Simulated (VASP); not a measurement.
**NaCl: single point with PBE**

The system is NaCl.

```
Na Cl
1.0
     5.72000    0.00000    0.00000
     0.00000    5.72000    0.00000
     0.00000    0.00000    5.72000
Na Cl
8 8
Direct
  0.00000 0.00000 0.00000
  0.00000 0.00000 0.50000
  0.00000 0.50000 0.00000
  0.00000 0.50000 0.50000
  0.50000 0.00000 0.00000
  0.50000 0.00000 0.50000
  0.50000 0.50000 0.00000
  0.50000 0.50000 0.50000
  0.25000 0.25000 0.25000
  0.25000 0.25000 0.75000
  0.25000 0.75000 0.25000
  0.25000 0.75000 0.75000
  0.75000 0.25000 0.25000
  0.75000 0.25000 0.75000
  0.75000 0.75000 0.25000
  0.75000 0.75000 0.75000
```

* Program: VASP 6.6.1
* Task: single point
* Functional: PBE
* Potentials or basis: VASP PAW PBE potentials, release 64 (Na_pv, Cl)
* Cutoff: 500 eV
* k mesh: 2 × 2 × 2
* Occupations: methfessel-paxton, width 0.01 eV
* Spin: no spin polarisation
* Dipole correction: no
* Further INCAR settings: ALGO = Normal; EDIFF = 1e-06; NBANDS = 70

The pressure is 66.2 GPa and the band gap on the k mesh is 4.39 eV.

Levels at points of the mesh, in eV from the valence-band top:
| k point | band 53 | band 54 | band 55 | band 56 | band 57 | band 58 | band 59 | band 60 |
| --- | --- | --- | --- | --- | --- | --- | --- | --- |
| (0.00, 0.00, 0.00) | -0.79 | 0.00 | 0.00 | 0.00 | 4.39 | 4.39 | 4.39 | 6.32 |
| (0.50, 0.00, 0.00) | -0.42 | -0.42 | -0.42 | -0.42 | 5.26 | 5.26 | 7.08 | 7.08 |
| (0.50, 0.50, 0.00) | -0.75 | -0.75 | -0.75 | -0.75 | 7.47 | 7.47 | 7.47 | 7.47 |
| (0.50, 0.50, 0.50) | -3.56 | -3.56 | -3.56 | -3.56 | 9.48 | 9.48 | 9.48 | 9.48 |

Wall time 37 s on 1 thread of Intel(R) Xeon(R) Platinum 8375C CPU @ 2.90GHz (Ice Lake), with other jobs on the host, peak memory 0.26 GiB.

Caveat: the k points lie up to 0.55 Å⁻¹ apart. As with any semilocal functional, this PBE gap is likely too small.
